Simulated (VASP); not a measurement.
# TiN (Fm-3m) in VASP: further runs

The runs below take TiN through single point, with LDA.

All numbers are computed with VASP 6.6.1; they aren't measurements. Logs are shortened: lines on timing, memory, paths and dates and some standing lists are left out, and cuts for length are marked.

## 1. The cell of the first run

The structure is cubic, space group Fm-3m (No. 225). Conventional cell: a = 4.173 Å, b = 4.173 Å, c = 4.173 Å, α = 90.00°, β = 90.00°, γ = 90.00°. Ti (site symmetry m-3m) has 6 N at 2.09 Å within 2.8 Å. Within 2.8 Å of N (site symmetry m-3m) lie 6 Ti at 2.09 Å.

## 2. Single point, LDA

INCAR reads:

```
PREC = Accurate
ENCUT = 600
EDIFF = 1E-6
ISMEAR = 0
SIGMA = 0.1
LREAL = False
LASPH = True
NELM = 120
ALGO = Normal
ISIF = 2
LWAVE = False
LCHARG = True
GGA = CA
LELF = True
LVHAR = True
NBANDS = 16
GGA_COMPAT = False
```

KPOINTS reads:

```
Automatic mesh
0
Gamma
  8 8 8
```

POSCAR reads:

```
TiN
1.0
    0.0000000000      2.0864398362      2.0864398362
    2.0864398362      0.0000000000      2.0864398362
    2.0864398362      2.0864398362      0.0000000000
Ti N
1 1
Direct
    0.0000000000      0.0000000000      0.0000000000
    0.5000000000      0.5000000000      0.5000000000
```

Potentials or basis: VASP PAW LDA potentials, release 64 (Ti_sv, N).

Launch:

```console
$ cat potpaw_LDA.64/Ti_sv/POTCAR potpaw_LDA.64/N/POTCAR > POTCAR
$ mpirun -np 1 vasp_std > vasp.out
```

OUTCAR:

```text
PREC = Accurate
   ENCUT = 600
   EDIFF = 1E-6
   ISMEAR = 0
   LREAL = False
   LASPH = True
   NELM = 120
   ISIF = 2
   GGA = CA

 ion  position               nearest neighbor table
   1  0.000  0.000  0.000-   2 2.09   2 2.09   2 2.09   2 2.09   2 2.09   2 2.09
   2  0.500  0.500  0.500-   1 2.09   1 2.09   1 2.09   1 2.09   1 2.09   1 2.09

  LATTYP: Found a face centered cubic cell.
 ALAT       =     4.1728796724

  Lattice vectors:

 A1 = (   0.0000000000,   2.0864398362,   2.0864398362)
 A2 = (   2.0864398362,   0.0000000000,   2.0864398362)
 A3 = (   2.0864398362,   2.0864398362,   0.0000000000)

Analysis of symmetry for initial positions (statically):
=====================================================================
 Subroutine PRICEL returns:
 Original cell was already a primitive cell.

 Routine SETGRP: Setting up the symmetry group for a
 face centered cubic supercell.

 Subroutine GETGRP returns: Found 48 space group operations
 (whereof 48 operations were pure point group operations)
 out of a pool of 48 trial point group operations.

The static configuration has the point symmetry O_h .

Analysis of symmetry for dynamics (positions and initial velocities):
=====================================================================
 Subroutine PRICEL returns:
 Original cell was already a primitive cell.

 Routine SETGRP: Setting up the symmetry group for a
 face centered cubic supercell.

 Subroutine GETGRP returns: Found 48 space group operations
 (whereof 48 operations were pure point group operations)
 out of a pool of 48 trial point group operations.

The dynamic configuration has the point symmetry O_h .

 Subroutine INISYM returns: Found 48 space group operations
 (whereof 48 operations are pure point group operations),
 and found     1 'primitive' translations

----------------------------------------------------------------------------------------

                                     Primitive cell

  volume of cell :      18.1655

  direct lattice vectors                    reciprocal lattice vectors
     0.000000000  2.086439836  2.086439836    -0.239642664  0.239642664  0.239642664
     2.086439836  0.000000000  2.086439836     0.239642664 -0.239642664  0.239642664
     2.086439836  2.086439836  0.000000000     0.239642664  0.239642664 -0.239642664

  length of vectors
     2.950671513  2.950671513  2.950671513     0.415073269  0.415073269  0.415073269

  position of ions in fractional coordinates (direct lattice)
     0.000000000  0.000000000  0.000000000
     0.500000000  0.500000000  0.500000000

  ion indices of the primitive-cell ions
   primitive index   ion index
                 1           1
                 2           2

----------------------------------------------------------------------------------------

 KPOINTS: Automatic mesh

Automatic generation of k-mesh.
 Grid dimensions read from file:
 generate k-points for:    8    8    8

 Generating k-lattice:

  Cartesian coordinates                     Fractional coordinates (reciprocal lattice)
    -0.029955333  0.029955333  0.029955333     0.125000000  0.000000000  0.000000000
     0.029955333 -0.029955333  0.029955333     0.000000000  0.125000000  0.000000000
     0.029955333  0.029955333 -0.029955333     0.000000000  0.000000000  0.125000000

  Length of vectors
     0.051884159  0.051884159  0.051884159

  Shift w.r.t. Gamma in fractional coordinates (k-lattice)
     0.000000000  0.000000000  0.000000000

 Subroutine IBZKPT returns following result:
 ===========================================

 Found     29 irreducible k-points:

 Following reciprocal coordinates:
            Coordinates               Weight
  0.000000  0.000000  0.000000      1.000000
  0.125000  0.000000  0.000000      8.000000
  0.250000  0.000000  0.000000      8.000000
  0.375000  0.000000  0.000000      8.000000
  0.500000  0.000000  0.000000      4.000000
  0.125000  0.125000  0.000000      6.000000
[... 16 lines left out ...]
  0.500000  0.250000  0.125000     48.000000
 -0.375000  0.250000  0.125000     24.000000
 [... further k-points ...]
   k-points           NKPTS =     29   k-points in BZ     NKDIM =     29   number of bands    NBANDS=     16
   number of dos      NEDOS =    301   number of ions     NIONS =      2
   total plane-waves  NPLWV =  13824
   dimension x,y,z NGX =    24 NGY =   24 NGZ =   24
   dimension x,y,z NGXF=    48 NGYF=   48 NGZF=   48
   ions per type =               1   1
   NGX,Y,Z   is equivalent  to a cutoff of  13.52, 13.52, 13.52 a.u.
   NGXF,Y,Z  is equivalent  to a cutoff of  27.04, 27.04, 27.04 a.u.
 SYSTEM =  unknown system
   PREC   = accura    normal or accurate (medium, high low for compatibility)
   ISTART =      0    job   : 0-new  1-cont  2-samecut
   ICHARG =      2    charge: 1-file 2-atom 10-const
   ISPIN  =      1    spin polarized calculation?
   LNONCOLLINEAR =      F non collinear calculations
   LSORBIT =      F    spin-orbit coupling
   LASPH  =      T    aspherical Exc in radial PAW
   ENCUT  =  600.0 eV  44.10 Ry    6.64 a.u.   5.89  5.89  5.89*2*pi/ulx,y,z
   NELM   =    120;   NELMIN=  2; NELMDL= -5     # of ELM steps
   EDIFF  = 0.1E-05   stopping-criterion for ELM
   LREAL  =      F    real-space projection
   EDIFFG = 0.1E-04   stopping-criterion for IOM
   NSW    =      0    number of steps for IOM
   IBRION =     -1    ionic relax: 0-MD 1-quasi-New 2-CG
   NFREE  =      0    steps in history (QN), initial steepest desc. (CG)
   ISIF   =      2    stress and relaxation
   ISYM   =      2    0-nonsym 1-usesym 2-fastsym
   POTIM  = 0.5000    time-step for ionic-motion
   TEBEG  =    0.0;   TEEND  =   0.0 temperature during run
   PSTRESS=    0.0 pullay stress
   NELECT =      17.0000    total number of electrons
   NUPDOWN=      -1.0000    fix difference up-down
   EMIN   =  10.00;   EMAX   =-10.00  energy-range for DOS
   EFERMI =   0.00;   METHOD = LEGACY
   ISMEAR =     0;   SIGMA  =   0.10  broadening in eV -4-tet -1-fermi 0-gaus
   EFERMI_NEDOS =   21; number of points for ismear=-14 and -15
   IALGO  =     38    algorithm
   IMIX   =      4    mixing-type and parameters
     AMIX     =   0.40;   BMIX     =  1.00
     AMIX_MAG =   1.60;   BMIX_MAG =  1.00
  volume/ion in A,a.u.               =       9.08        61.29
  Fermi-wavevector in a.u.,A,eV,Ry     =   1.601309  3.026036 34.887951  2.564192
  Thomas-Fermi vector in A             =   2.698308
   LORBIT       =      0    0 simple, 1 ext, 2 COOP (PROOUT), +10 PAW based schemes
   GGA     = CA    functional components
   LHFCALC =     F    Hartree Fock is set to
   AEXX    =    0.0000 exact exchange contribution
   IVDW    =     0    specifies the selected vdW correction
   LEPSILON=     F    determine dielectric tensor
   LRPA    =     F    only Hartree local field effects (RPA)
 non-spin polarized calculation
 Gauss-broadening in eV      SIGMA  =   0.10
  energy-cutoff  :      600.00
  volume of cell :       18.17
 maximum number of plane-waves:       620
   NGX = 11   NGY = 11   NGZ = 11

 number of electron      16.9999996 magnetization

 Free energy of the ion-electron system (eV)
  ---------------------------------------------------
  ext. energy  EPLUGINS =         0.00000000
  ---------------------------------------------------
  free energy    TOTEN  =       -21.66201058 eV

  energy without entropy =      -21.65358593  energy(sigma->0) =      -21.65779826

 E-fermi :  11.8721     XC(G=0): -13.6422

 val. band max:       11.8651116761   @ k =   0.3750   0.1250   0.0000
 cond. band min:      11.8968022279   @ k =  -0.3750   0.3750   0.1250
 fundamental gap:      0.0316905517
 Fermi energy:        11.8720801815

 k-point     1 :       0.0000    0.0000    0.0000
  band No.  band energies     occupation
      1     -45.2090      2.00000
      2     -21.5258      2.00000
      3     -21.5258      2.00000
      4     -21.5258      2.00000
      5      -5.2773      2.00000
      6       9.7892      2.00000
[... 8 lines left out ...]
     15      25.1836      0.00000
     16      32.3269      0.00000

 k-point     2 :       0.1250    0.0000    0.0000
  band No.  band energies     occupation
      1     -45.1904      2.00000
      2     -21.6494      2.00000
      3     -21.5356      2.00000
      4     -21.5356      2.00000
      5      -4.9471      2.00000
      6       8.3592      2.00000
[... 8 lines left out ...]
     15      25.4156      0.00000
     16      31.8166      0.00000

 k-point     3 :       0.2500    0.0000    0.0000
  band No.  band energies     occupation
      1     -45.1452      2.00000
      2     -21.9382      2.00000
      3     -21.5593      2.00000
      4     -21.5593      2.00000
      5      -4.0843      2.00000
      6       6.1620      2.00000
[... 8 lines left out ...]
     15      25.2098      0.00000
     16      29.9674      0.00000

 k-point     4 :       0.3750    0.0000    0.0000
  band No.  band energies     occupation
      1     -45.0996      2.00000
      2     -22.2149      2.00000
      3     -21.5829      2.00000
      4     -21.5829      2.00000
      5      -3.0545      2.00000
      6       4.2917      2.00000
[... 8 lines left out ...]
     15      25.6226      0.00000
     16      27.7686      0.00000

 k-point     5 :       0.5000    0.0000    0.0000
  band No.  band energies     occupation
      1     -45.0805      2.00000
      2     -22.3263      2.00000
      3     -21.5925      2.00000
      4     -21.5925      2.00000
      5      -2.5290      2.00000
      6       3.4889      2.00000
[... 8 lines left out ...]
     15      26.2406      0.00000
     16      26.7904      0.00000

 k-point     6 :       0.1250    0.1250    0.0000
  band No.  band energies     occupation
      1     -45.1842      2.00000
      2     -21.6407      2.00000
      3     -21.5629      2.00000
      4     -21.5629      2.00000
      5      -4.8622      2.00000
      6       7.5379      2.00000
[... 8 lines left out ...]
     15      25.6224      0.00000
     16      31.1979      0.00000

 k-point     7 :       0.2500    0.1250    0.0000
  band No.  band energies     occupation
      1     -45.1479      2.00000
      2     -21.8519      2.00000
      3     -21.5990      2.00000
      4     -21.5830      2.00000
      5      -4.2522      2.00000
      6       6.1622      2.00000
[... 8 lines left out ...]
     15      25.5965      0.00000
     16      29.9770      0.00000

 k-point     8 :       0.3750    0.1250    0.0000
  band No.  band energies     occupation
      1     -45.1025      2.00000
      2     -22.1154      2.00000
      3     -21.6226      2.00000
      4     -21.6192      2.00000
      5      -3.3878      2.00000
      6       4.8536      2.00000
[... 8 lines left out ...]
     15      25.3239      0.00000
     16      27.9355      0.00000

 k-point     9 :       0.5000    0.1250    0.0000
  band No.  band energies     occupation
      1     -45.0746      2.00000
      2     -22.2694      2.00000
      3     -21.6607      2.00000
      4     -21.6202      2.00000
      5      -2.7452      2.00000
      6       3.9427      2.00000
[... 8 lines left out ...]
     15      25.7912      0.00000
     16      26.6132      0.00000
[... 172 lines left out ...]
 k-point    19 :       0.5000    0.3750    0.0000
  band No.  band energies     occupation
      1     -45.0454      2.00000
      2     -22.1465      2.00000
      3     -21.8174      2.00000
      4     -21.7520      2.00000
      5      -3.6659      2.00000
      6       5.7902      2.00000
[... 8 lines left out ...]
     15      24.4845      0.00000
     16      26.2324      0.00000

 k-point    20 :      -0.3750    0.3750    0.0000
  band No.  band energies     occupation
      1     -45.0425      2.00000
      2     -22.0730      2.00000
      3     -21.9625      2.00000
      4     -21.7131      2.00000
      5      -3.3404      2.00000
      6       5.8558      2.00000
[... 8 lines left out ...]
     15      24.1014      0.00000
     16      25.2441      0.00000

 k-point    21 :       0.5000    0.5000    0.0000
  band No.  band energies     occupation
      1     -45.0393      2.00000
      2     -22.1878      2.00000
      3     -21.7789      2.00000
      4     -21.7789      2.00000
      5      -3.8402      2.00000
      6       5.9799      2.00000
[... 8 lines left out ...]
     15      24.0359      0.00000
     16      26.9366      0.00000

 k-point    22 :       0.3750    0.2500    0.1250
  band No.  band energies     occupation
      1     -45.1116      2.00000
      2     -21.9895      2.00000
      3     -21.7017      2.00000
      4     -21.5996      2.00000
      5      -3.7231      2.00000
      6       5.3134      2.00000
[... 8 lines left out ...]
     15      25.2911      0.00000
     16      27.5757      0.00000

 k-point    23 :       0.5000    0.2500    0.1250
  band No.  band energies     occupation
      1     -45.0750      2.00000
      2     -22.1334      2.00000
      3     -21.7733      2.00000
      4     -21.6368      2.00000
      5      -3.1655      2.00000
      6       4.7397      2.00000
[... 8 lines left out ...]
     15      24.9370      0.00000
     16      26.4473      0.00000

 k-point    24 :      -0.3750    0.2500    0.1250
  band No.  band energies     occupation
      1     -45.0598      2.00000
      2     -22.1956      2.00000
      3     -21.7916      2.00000
      4     -21.6599      2.00000
      5      -2.9230      2.00000
      6       4.5034      2.00000
[... 8 lines left out ...]
     15      25.1636      0.00000
     16      26.1847      0.00000

 [... further k-points ...]

------------------------ aborting loop because EDIFF is reached ----------------------------------------

  FORCE on cell =-STRESS in cart. coord.  units (eV):
  Direction    XX          YY          ZZ          XY          YZ          ZX
  --------------------------------------------------------------------------------------
  -------------------------------------------------------------------------------------
  Total        0.1043148      0.1043148      0.1043148      0.0000000      0.0000000      0.0000000
  in kB        9.2004500      9.2004500      9.2004500      0.0000000      0.0000000      0.0000000
  external PRESSURE =       9.2004500 kB  Pullay stress =       0.0000000 kB

 VOLUME and BASIS-vectors are now :
 -----------------------------------------------------------------------------
  energy-cutoff  :      600.00
  volume of cell :       18.17
      direct lattice vectors                 reciprocal lattice vectors
     0.000000000  2.086439836  2.086439836    -0.239642664  0.239642664  0.239642664
     2.086439836  0.000000000  2.086439836     0.239642664 -0.239642664  0.239642664
     2.086439836  2.086439836  0.000000000     0.239642664  0.239642664 -0.239642664

 POSITION                                       TOTAL-FORCE (eV/Angst)
 -----------------------------------------------------------------------------------
      0.00000      0.00000      0.00000        -0.000000      0.000000      0.000000
      2.08644      2.08644      2.08644         0.000000     -0.000000     -0.000000
 -----------------------------------------------------------------------------------
    total drift:                                0.000000     -0.000000     -0.000000

  FREE ENERGIE OF THE ION-ELECTRON SYSTEM (eV)
  ---------------------------------------------------
  free  energy   TOTEN  =       -21.6620105813 eV

  energy  without entropy=      -21.6535859315  energy(sigma->0) =      -21.65779826
```

Wall time 5.3 s (1 thread of Intel Xeon 8481C, shared host); peak memory 0.13 GiB.

What came out:

```
Free energy            : -21.6620 eV
Pressure               : 0.9 GPa
Band gap on the k mesh : zero (an odd number of electrons rules out a gap without spin polarisation)
```

Caveat: an odd number of electrons without spin polarisation forces a metal; a magnetic or distorted state may lie lower.

[end of part 1 of 2]

The gap in the log of VASP goes by the Fermi energy; the results here count the filled bands.